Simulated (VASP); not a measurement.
# CsSrF3 (Pm-3m) in VASP: further runs

CsSrF3 is run at these levels: LDA; tasks: single point, relaxation of the atoms.

Everything below comes from runs of VASP 6.6.1. Logs are shortened: lines on timing, memory, paths and dates and some standing lists are left out, and cuts for length are marked.

## Step 1: The cell of the first run

The structure is cubic, space group Pm-3m (No. 221). Conventional cell: a = 4.763 Å, b = 4.763 Å, c = 4.763 Å, α = 90.00°, β = 90.00°, γ = 90.00°. Cs (site symmetry m-3m) has 12 F at 3.37 Å and 8 Sr at 4.13 Å within 4.4 Å. Within 3.1 Å of Sr (site symmetry m-3m) lie 6 F at 2.38 Å. F (site symmetry 4/mmm) has 2 Sr at 2.38 Å within 3.1 Å.

## Step 2: Single point, LDA

Input file INCAR:

```
SYSTEM = CsSrF3
PREC     = Accurate       ! precision mode
ENCUT    = 600            ! plane-wave cutoff, eV
EDIFF    = 1E-6           ! SCF threshold, eV
ISMEAR   = 0              ! smearing method
SIGMA    = 0.01           ! smearing width, eV
LREAL    = .False.        ! projectors in reciprocal space
LASPH    = .True.         ! aspherical terms in the spheres
NELM     = 120            ! most SCF steps
ALGO     = Normal         ! electronic algorithm
ISIF     = 2              ! what is computed and relaxed
LWAVE    = .False.        ! write WAVECAR
LCHARG   = .False.        ! write CHGCAR
NBANDS   = 28             ! bands
GGA_COMPAT= .False.
```

Input file KPOINTS:

```
Automatic mesh
0
Gamma
  3 3 3
  0 0 0
```

Input file POSCAR:

```
CsSrF3
1.0
    4.7632470000      0.0000000000      0.0000000000
    0.0000000000      4.7632470000      0.0000000000
    0.0000000000      0.0000000000      4.7632470000
Cs Sr F
1 1 3
Direct
    0.0000000000      0.0000000000      0.0000000000
    0.5000000000      0.5000000000      0.5000000000
    0.0000000000      0.5000000000      0.5000000000
    0.5000000000      0.0000000000      0.5000000000
    0.5000000000      0.5000000000      0.0000000000
```

Potentials or basis: VASP PAW LDA potentials, release 64 (Cs_sv, Sr_sv, F).

Run with:

```bash
$ cat potpaw_LDA.64/Cs_sv/POTCAR potpaw_LDA.64/Sr_sv/POTCAR potpaw_LDA.64/F/POTCAR > POTCAR
$ mpirun -np 1 vasp_std > vasp.out
```

OUTCAR:

```text
SYSTEM = CsSrF3
   PREC = Accurate
   ENCUT = 600
   EDIFF = 1E-6
   ISMEAR = 0
   LREAL = .False.
   LASPH = .True.
   NELM = 120
   ISIF = 2

 ion  position               nearest neighbor table
   1  0.000  0.000  0.000-   2 4.13   2 4.13   2 4.13   2 4.13   2 4.13   2 4.13   2 4.13   2 4.13

   2  0.500  0.500  0.500-   3 2.38   4 2.38   5 2.38   5 2.38   4 2.38   3 2.38   1 4.13   1 4.13
                             1 4.13   1 4.13   1 4.13   1 4.13   1 4.13   1 4.13
   3  0.000  0.500  0.500-   2 2.38   2 2.38
   4  0.500  0.000  0.500-   2 2.38   2 2.38
   5  0.500  0.500  0.000-   2 2.38   2 2.38

  LATTYP: Found a simple cubic cell.
 ALAT       =     4.7632470000

  Lattice vectors:

 A1 = (   4.7632470000,   0.0000000000,   0.0000000000)
 A2 = (   0.0000000000,   4.7632470000,   0.0000000000)
 A3 = (   0.0000000000,   0.0000000000,   4.7632470000)

Analysis of symmetry for initial positions (statically):
=====================================================================
 Subroutine PRICEL returns:
 Original cell was already a primitive cell.

 Routine SETGRP: Setting up the symmetry group for a
 simple cubic supercell.

 Subroutine GETGRP returns: Found 48 space group operations
 (whereof 48 operations were pure point group operations)
 out of a pool of 48 trial point group operations.

The static configuration has the point symmetry O_h .

Analysis of symmetry for dynamics (positions and initial velocities):
=====================================================================
 Subroutine PRICEL returns:
 Original cell was already a primitive cell.

 Routine SETGRP: Setting up the symmetry group for a
 simple cubic supercell.

 Subroutine GETGRP returns: Found 48 space group operations
 (whereof 48 operations were pure point group operations)
 out of a pool of 48 trial point group operations.

The dynamic configuration has the point symmetry O_h .

 Subroutine INISYM returns: Found 48 space group operations
 (whereof 48 operations are pure point group operations),
 and found     1 'primitive' translations

----------------------------------------------------------------------------------------

                                     Primitive cell

  volume of cell :     108.0710

  direct lattice vectors                    reciprocal lattice vectors
     4.763247000  0.000000000  0.000000000     0.209940824  0.000000000  0.000000000
     0.000000000  4.763247000  0.000000000     0.000000000  0.209940824  0.000000000
     0.000000000  0.000000000  4.763247000     0.000000000  0.000000000  0.209940824

  length of vectors
     4.763247000  4.763247000  4.763247000     0.209940824  0.209940824  0.209940824

  position of ions in fractional coordinates (direct lattice)
     0.000000000  0.000000000  0.000000000
     0.500000000  0.500000000  0.500000000
     0.000000000  0.500000000  0.500000000
     0.500000000  0.000000000  0.500000000
     0.500000000  0.500000000  0.000000000

  ion indices of the primitive-cell ions
   primitive index   ion index
                 1           1
                 2           2
                 3           3
                 4           4
                 5           5

----------------------------------------------------------------------------------------

 KPOINTS: Automatic mesh

Automatic generation of k-mesh.
 Grid dimensions read from file:
 generate k-points for:    3    3    3

 Generating k-lattice:

  Cartesian coordinates                     Fractional coordinates (reciprocal lattice)
     0.069980275  0.000000000  0.000000000     0.333333333  0.000000000  0.000000000
     0.000000000  0.069980275  0.000000000     0.000000000  0.333333333  0.000000000
     0.000000000  0.000000000  0.069980275     0.000000000  0.000000000  0.333333333

  Length of vectors
     0.069980275  0.069980275  0.069980275

  Shift w.r.t. Gamma in fractional coordinates (k-lattice)
     0.000000000  0.000000000  0.000000000

 Subroutine IBZKPT returns following result:
 ===========================================

 Found      4 irreducible k-points:

 Following reciprocal coordinates:
            Coordinates               Weight
  0.000000  0.000000  0.000000      1.000000
  0.333333  0.000000  0.000000      6.000000
  0.333333  0.333333  0.000000     12.000000
  0.333333  0.333333  0.333333      8.000000
   k-points           NKPTS =      4   k-points in BZ     NKDIM =      4   number of bands    NBANDS=     28
   number of dos      NEDOS =    301   number of ions     NIONS =      5
   total plane-waves  NPLWV =  64000
   dimension x,y,z NGX =    40 NGY =   40 NGZ =   40
   dimension x,y,z NGXF=    80 NGYF=   80 NGZF=   80
   ions per type =               1   1   3
   NGX,Y,Z   is equivalent  to a cutoff of  13.96, 13.96, 13.96 a.u.
   NGXF,Y,Z  is equivalent  to a cutoff of  27.92, 27.92, 27.92 a.u.
 SYSTEM =  CsSrF3
   PREC   = accura    normal or accurate (medium, high low for compatibility)
   ISTART =      0    job   : 0-new  1-cont  2-samecut
   ICHARG =      2    charge: 1-file 2-atom 10-const
   ISPIN  =      1    spin polarized calculation?
   LNONCOLLINEAR =      F non collinear calculations
   LSORBIT =      F    spin-orbit coupling
   LASPH  =      T    aspherical Exc in radial PAW
   ENCUT  =  600.0 eV  44.10 Ry    6.64 a.u.   9.51  9.51  9.51*2*pi/ulx,y,z
   NELM   =    120;   NELMIN=  2; NELMDL= -5     # of ELM steps
   EDIFF  = 0.1E-05   stopping-criterion for ELM
   LREAL  =      F    real-space projection
[... 7 lines left out ...]
   TEBEG  =    0.0;   TEEND  =   0.0 temperature during run
   PSTRESS=    0.0 pullay stress
   NELECT =      40.0000    total number of electrons
   NUPDOWN=      -1.0000    fix difference up-down
   EMIN   =  10.00;   EMAX   =-10.00  energy-range for DOS
   EFERMI =   0.00;   METHOD = LEGACY
   ISMEAR =     0;   SIGMA  =   0.01  broadening in eV -4-tet -1-fermi 0-gaus
   EFERMI_NEDOS =   21; number of points for ismear=-14 and -15
   IALGO  =     38    algorithm
   IMIX   =      4    mixing-type and parameters
     AMIX     =   0.40;   BMIX     =  1.00
     AMIX_MAG =   1.60;   BMIX_MAG =  1.00
  volume/ion in A,a.u.               =      21.61       145.86
  Fermi-wavevector in a.u.,A,eV,Ry     =   1.175416  2.221215 18.797858  1.381604
  Thomas-Fermi vector in A             =   2.311797
   LORBIT       =      0    0 simple, 1 ext, 2 COOP (PROOUT), +10 PAW based schemes
   GGA     = CA    functional components
   LHFCALC =     F    Hartree Fock is set to
   AEXX    =    0.0000 exact exchange contribution
   IVDW    =     0    specifies the selected vdW correction
   LEPSILON=     F    determine dielectric tensor
   LRPA    =     F    only Hartree local field effects (RPA)
 non-spin polarized calculation
 Gauss-broadening in eV      SIGMA  =   0.01
  energy-cutoff  :      600.00
  volume of cell :      108.07
 maximum number of plane-waves:      3695
 NGX is ok and might be reduce to    40

 number of electron      40.0000009 magnetization

 Free energy of the ion-electron system (eV)
  ---------------------------------------------------
  ext. energy  EPLUGINS =         0.00000000
  ---------------------------------------------------
  free energy    TOTEN  =       -27.12660690 eV

  energy without entropy =      -27.12660690  energy(sigma->0) =      -27.12660690

 E-fermi :  -2.3893     XC(G=0):  -9.0845

 val. band max:       -2.5006852273   @ k =   0.0000   0.0000   0.0000
 cond. band min:       3.5339547394   @ k =   0.0000   0.0000   0.0000
 fundamental gap:      6.0346399667
 Fermi energy:        -2.3892745329

 k-point     1 :       0.0000    0.0000    0.0000
  band No.  band energies     occupation
      1     -32.0977      2.00000
      2     -21.0890      2.00000
      3     -21.0095      2.00000
      4     -21.0095      2.00000
      5     -20.1917      2.00000
      6     -14.4938      2.00000
      7     -14.4938      2.00000
      8     -14.4938      2.00000
      9      -7.0966      2.00000
     10      -7.0966      2.00000
     11      -7.0966      2.00000
     12      -2.8432      2.00000
     13      -2.8432      2.00000
     14      -2.8432      2.00000
     15      -2.7757      2.00000
     16      -2.7757      2.00000
     17      -2.7757      2.00000
     18      -2.5007      2.00000
     19      -2.5007      2.00000
     20      -2.5007      2.00000
     21       3.5340      0.00000
     22       5.0625      0.00000
     23       5.0625      0.00000
     24       5.9926      0.00000
     25       5.9926      0.00000
     26       5.9926      0.00000
     27       9.5350      0.00000
     28       9.5350      0.00000

 k-point     2 :       0.3333    0.0000    0.0000
  band No.  band energies     occupation
      1     -32.0898      2.00000
      2     -21.1941      2.00000
      3     -21.0187      2.00000
      4     -21.0083      2.00000
      5     -20.2347      2.00000
      6     -14.4849      2.00000
      7     -14.4849      2.00000
      8     -14.0285      2.00000
      9      -7.1819      2.00000
     10      -7.0608      2.00000
     11      -7.0608      2.00000
     12      -3.4558      2.00000
     13      -2.9913      2.00000
     14      -2.9508      2.00000
     15      -2.9508      2.00000
     16      -2.9341      2.00000
     17      -2.8828      2.00000
     18      -2.8828      2.00000
     19      -2.5136      2.00000
     20      -2.5136      2.00000
     21       4.7225      0.00000
     22       5.6526      0.00000
     23       6.1228      0.00000
     24       6.5131      0.00000
     25       6.7608      0.00000
     26       6.7608      0.00000
     27       8.2391      0.00000
     28       8.2391      0.00000

 k-point     3 :       0.3333    0.3333    0.0000
  band No.  band energies     occupation
      1     -32.0819      2.00000
      2     -21.1775      2.00000
      3     -21.1643      2.00000
      4     -21.0072      2.00000
      5     -20.2575      2.00000
      6     -14.4768      2.00000
      7     -14.0233      2.00000
      8     -14.0217      2.00000
      9      -7.2350      2.00000
     10      -7.1959      2.00000
     11      -7.0057      2.00000
     12      -3.4995      2.00000
     13      -3.4764      2.00000
     14      -3.4412      2.00000
     15      -3.0488      2.00000
     16      -3.0189      2.00000
     17      -2.8934      2.00000
     18      -2.7765      2.00000
     19      -2.5967      2.00000
     20      -2.5295      2.00000
     21       5.4558      0.00000
     22       5.9491      0.00000
     23       6.2921      0.00000
     24       6.8247      0.00000
     25       7.0334      0.00000
     26       7.2309      0.00000
     27       7.7611      0.00000
     28       8.3449      0.00000

 k-point     4 :       0.3333    0.3333    0.3333
  band No.  band energies     occupation
      1     -32.0740      2.00000
      2     -21.1666      2.00000
      3     -21.1622      2.00000
      4     -21.1622      2.00000
      5     -20.2600      2.00000
      6     -14.0153      2.00000
      7     -14.0153      2.00000
      8     -14.0151      2.00000
      9      -7.3066      2.00000
     10      -7.3066      2.00000
     11      -7.2076      2.00000
     12      -3.5262      2.00000
     13      -3.4396      2.00000
     14      -3.4396      2.00000
     15      -3.3269      2.00000
     16      -3.1290      2.00000
     17      -3.1290      2.00000
     18      -2.6385      2.00000
     19      -2.6385      2.00000
     20      -2.6086      2.00000
     21       5.8473      0.00000
     22       6.2146      0.00000
     23       6.2146      0.00000
     24       6.7282      0.00000
     25       7.2057      0.00000
     26       7.2057      0.00000
     27       8.6271      0.00000
     28       8.6271      0.00000

------------------------ aborting loop because EDIFF is reached ----------------------------------------

  FORCE on cell =-STRESS in cart. coord.  units (eV):
  Direction    XX          YY          ZZ          XY          YZ          ZX
  --------------------------------------------------------------------------------------
  -------------------------------------------------------------------------------------
  Total       -2.0630822     -2.0630822     -2.0630822      0.0000000      0.0000000     -0.0000000
  in kB      -30.5856559    -30.5856559    -30.5856559      0.0000000      0.0000000     -0.0000000
  external PRESSURE =     -30.5856559 kB  Pullay stress =       0.0000000 kB

 VOLUME and BASIS-vectors are now :
 -----------------------------------------------------------------------------
  energy-cutoff  :      600.00
  volume of cell :      108.07
      direct lattice vectors                 reciprocal lattice vectors
     4.763247000  0.000000000  0.000000000     0.209940824  0.000000000  0.000000000
     0.000000000  4.763247000  0.000000000     0.000000000  0.209940824  0.000000000
     0.000000000  0.000000000  4.763247000     0.000000000  0.000000000  0.209940824

 POSITION                                       TOTAL-FORCE (eV/Angst)
 -----------------------------------------------------------------------------------
      0.00000      0.00000      0.00000         0.000000      0.000000      0.000000
      2.38162      2.38162      2.38162         0.000000      0.000000      0.000000
      0.00000      2.38162      2.38162         0.000000      0.000000      0.000000
      2.38162      0.00000      2.38162         0.000000      0.000000      0.000000
      2.38162      2.38162      0.00000         0.000000      0.000000      0.000000
 -----------------------------------------------------------------------------------
    total drift:                                0.000000      0.000000     -0.000000

  FREE ENERGIE OF THE ION-ELECTRON SYSTEM (eV)
  ---------------------------------------------------
  free  energy   TOTEN  =       -27.1266068963 eV

  energy  without entropy=      -27.1266068963  energy(sigma->0) =      -27.12660690
```

Run time: 13 s. Hardware: 1 thread of Intel Xeon 8481C, shared host; peak memory 0.21 GiB.

Results:

```yaml
Free_energy: -27.1266 eV
Pressure: -3.1 GPa
Band_gap_on_the_k_mesh: 6.03 eV
```

Caveat: the k points lie up to 0.44 Å⁻¹ apart; spin-orbit coupling is left out, which moves the levels of the heavy elements.

(Continued in part 2 of 2.)
